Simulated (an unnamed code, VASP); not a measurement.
# Ga3As3CO: VASP beside the unnamed code

The input INCAR:

```
SYSTEM = Ga3As3CO
PREC     = Accurate       ! precision mode
ENCUT    = 520            ! plane-wave cutoff, eV
EDIFF    = 1E-7           ! SCF threshold, eV
ISMEAR   = 0              ! smearing method
SIGMA    = 0.05           ! smearing width, eV
LREAL    = .FALSE.        ! projectors in reciprocal space
LASPH    = .TRUE.         ! aspherical terms in the spheres
NELM     = 100            ! most SCF steps
ALGO     = Normal         ! electronic algorithm
ISIF     = 2              ! what is computed and relaxed
LWAVE    = .FALSE.        ! write WAVECAR
LCHARG   = .TRUE.         ! write CHGCAR
LDIPOL   = .TRUE.       
IDIPOL   = 3            
DIPOL    = 0.5 0.5 0.323
GGA      = PE             ! functional
IVDW     = 12             ! dispersion correction
LELF     = .TRUE.         ! ELF
LVHAR    = .TRUE.       
LVACPOTAV= .TRUE.       
NBANDS   = 42             ! bands
```

File KPOINTS:

```
Automatic mesh
0
G
  7 5 1
  0 0 0
```

Contents of POSCAR:

```
Ga3As3CO
1.0
    4.0137031111      0.0000000000      0.0000000000
    0.0000000000      5.6762333751      0.0000000000
    0.0000000000      0.0000000000     23.3352699083
Ga As O C
3 3 1 1
Direct
    0.5000000000      0.5000000000      0.1714143447
    0.0000000000      0.0653835255      0.2680035048
    0.5000000000      0.4894639609      0.3228546357
    0.0000000000      0.2500000000      0.1714143447
    0.5000000000      0.8102208698      0.2504948966
    0.0000000000      0.2887573198      0.3593388866
    0.3333333333      0.6220906532      0.4964703624
    0.3333333333      0.6220906532      0.5457519865
```

Input for the unnamed code:

```yaml
crystal:
  lattice:
    - [4.0137031111, 0.0, 0.0]
    - [0.0, 5.6762333751, 0.0]
    - [0.0, 0.0, 23.3352699083]
  atoms:
    - { symbol: Ga, position: [0.5, 0.5, 0.1714143447] }
    - { symbol: As, position: [0.0, 0.25, 0.1714143447] }
    - { symbol: Ga, position: [0.0, 0.0653835255, 0.2680035048] }
    - { symbol: As, position: [0.5, 0.8102208698, 0.2504948966] }
    - { symbol: Ga, position: [0.5, 0.4894639609, 0.3228546357] }
    - { symbol: As, position: [0.0, 0.2887573198, 0.3593388866] }
    - { symbol: O, position: [0.3333333333, 0.6220906532, 0.4964703624] }
    - { symbol: C, position: [0.3333333333, 0.6220906532, 0.5457519865] }
basis:
  ecutwfc: 420
kpoints:
  mp_grid: { grid: [7, 5, 1] }
hamiltonian:
  xc: pbe
  pseudopotentials: { kind: paw, paw: { folder: soft_1 } }
  dispersion: d3bj
scf:
  occupations: { method: gaussian, width: 0.05 }
output:
  forces: true
  eigenvalues: true
efield:
  axis: 3
  dipole_correction: true
  ramp_width: 0.04
```

Alike in both runs: task single point; functional PBE; dispersion D3(BJ); k mesh 7 × 5 × 1; occupations gaussian, width 0.05 eV; no spin polarisation.

|  | VASP | unnamed code |
| --- | --- | --- |
| version | VASP 6.6.1 | unnamed code |
| potentials or method | VASP PAW PBE potentials, release 64 (Ga_d, As, O, C) | scalar-relativistic, plane waves, PAW |
| plane-wave cutoff (eV) | 520 | 420 |
| valence electrons in the cell | 64 | 94 |

|  | VASP | unnamed code | unnamed code less VASP |
| --- | --- | --- | --- |
| gap on the k mesh at the Fermi level (eV) | 0.40 | 0.41 | +0.008 |
| least direct gap on the mesh (eV) | 0.75 | 0.75 | +0.003 |
| rms of the force components (eV/Å) | 0.377 | 0.542 | +0.1649 |

VASP's potentials hold 64 valence electrons a cell and the unnamed code's 94, so a difference there can come from the potentials and not from the codes.

Noted on VASP's run: the standard files for N, O and F lose accuracy on very short bonds.

Cost of the runs:

- unnamed code: 24 s of wall time on 2 threads of an Intel Xeon Platinum 8488C (Sapphire Rapids), started by `dft run input.yaml --threads 2 --pin off --max-ram 6144MiB --backend cpu --events-out ev --progress --plain --runs-dir out`.

Each run was timed once on a shared host, so it is rough. A run may also have computed things that aren't shown. The unnamed code was a development build. These times show the scale of the cost.
